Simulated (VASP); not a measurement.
# Se: single point with PBE

Se:

```xyz
3
Lattice="4.2927 0.0000 0.0000 -2.1463 3.7176 0.0000 0.0000 0.0000 5.0409" Properties=species:S:1:pos:R:3 pbc="T T T"
Se    0.9807    0.0000    1.6803
Se   -0.4904    0.8493    3.3606
Se    1.6560    2.8682    0.0000
```

```yaml
Program: VASP 6.6.1
Task: single point
Functional: PBE
Potentials_or_basis: VASP PAW PBE potentials, release 64 (Se)
Cutoff: 500 eV
k_mesh: 3 × 3 × 2
Occupations: gaussian, width 0.01 eV
Spin: no spin polarisation
```

```
Pressure               : 2.7 GPa
Largest force          : 0.447 eV/Å
Band gap on the k mesh : 0.95 eV
```

Forces on the atoms (eV/Å):
```
Se   0.447  0.000  0.000
Se  -0.224  0.387  0.000
Se  -0.224 -0.387  0.000
```

Stress tensor (GPa, compression positive):
```
2.40 0.00 0.00
0.00 2.40 0.00
0.00 0.00 3.24
```

Levels at points of the mesh, in eV from the valence-band top:
```
           k point  band 7  band 8  band 9  band 10  band 11  band 12
(0.00, 0.00, 0.00)   -1.81   -1.81   -0.24     1.91     1.91     2.35
(0.00, 0.00, 0.50)   -1.32   -1.32   -1.05     1.31     1.38     1.38
```

It took 13 s on 1 thread of Intel Xeon 8481C, on a shared host, peak memory 0.18 GiB.

Caveat: the k points lie up to 0.62 Å⁻¹ apart. A k mesh can miss the band edges.
